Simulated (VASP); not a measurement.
## GaCo: single point with PBEsol

Crystal: GaCo.

```xyz
2
Lattice="3.0273 0.0000 0.0000 0.0000 3.0273 0.0000 0.0000 0.0000 2.8831" Properties=species:S:1:pos:R:3 pbc="T T T"
Ga    1.5136    1.5136    1.4416
Co    0.0000    0.0000    0.0000
```

This cell differs from its parent crystal: strain +0.050 along x and y, +0.000 along z.

* Program: VASP 6.6.1
* Task: single point
* Functional: PBEsol
* Potentials or basis: VASP PAW PBE potentials, release 64 (Ga_d, Co)
* Cutoff: 520 eV
* k mesh: 16 × 16 × 16
* Occupations: gaussian, width 0.15 eV
* Spin: no spin polarisation

```json
{
 "Pressure": "-20.1 GPa",
 "Band gap on the k mesh": "zero (bands 11 and 12 overlap by 1.30 eV)"
}
```

Stress tensor (GPa, compression positive):
```
-21.26   0.00   0.00
  0.00 -21.26   0.00
  0.00   0.00 -17.82
```

Levels at points of the mesh, in eV from the Fermi level:
```csv
k point,band 7,band 8,band 9,band 10,band 11,band 12,band 13,band 14,band 15,band 16
"(0.00, 0.00, 0.00)",-2.15,-2.15,-0.65,-0.51,-0.51,4.36,4.36,5.99,9.98,10.14
"(0.50, 0.00, 0.00)",-6.26,-1.96,-1.55,-1.23,-0.50,0.01,9.20,10.48,10.91,11.19
"(0.50, 0.50, 0.00)",-2.91,-2.91,-2.23,-0.87,-0.87,-0.24,1.72,2.48,11.36,15.28
"(0.00, 0.00, 0.50)",-6.11,-1.86,-1.52,-1.52,-0.62,0.36,9.64,9.64,11.12,11.52
"(0.50, 0.00, 0.50)",-2.77,-2.48,-2.06,-1.07,-1.02,-0.13,1.92,2.98,10.26,13.97
"(0.50, 0.50, 0.50)",-3.49,-3.49,-0.20,-0.07,0.08,3.73,3.74,3.74,4.07,4.58
```

Run time: 72 s on 1 thread of Intel(R) Xeon(R) 6975P-C (Granite Rapids), with other jobs on the host, peak memory 0.3 GiB.

Caveat: the cell differs from its parent crystal (strain +0.050 along x and y, +0.000 along z); the cell stands under tension; the PAW data sets were made with another functional, which shifts forces and pressure a little; the run has no spin polarisation. Spin polarisation is off, so any magnetic state and its effect on volume and gap are missing.
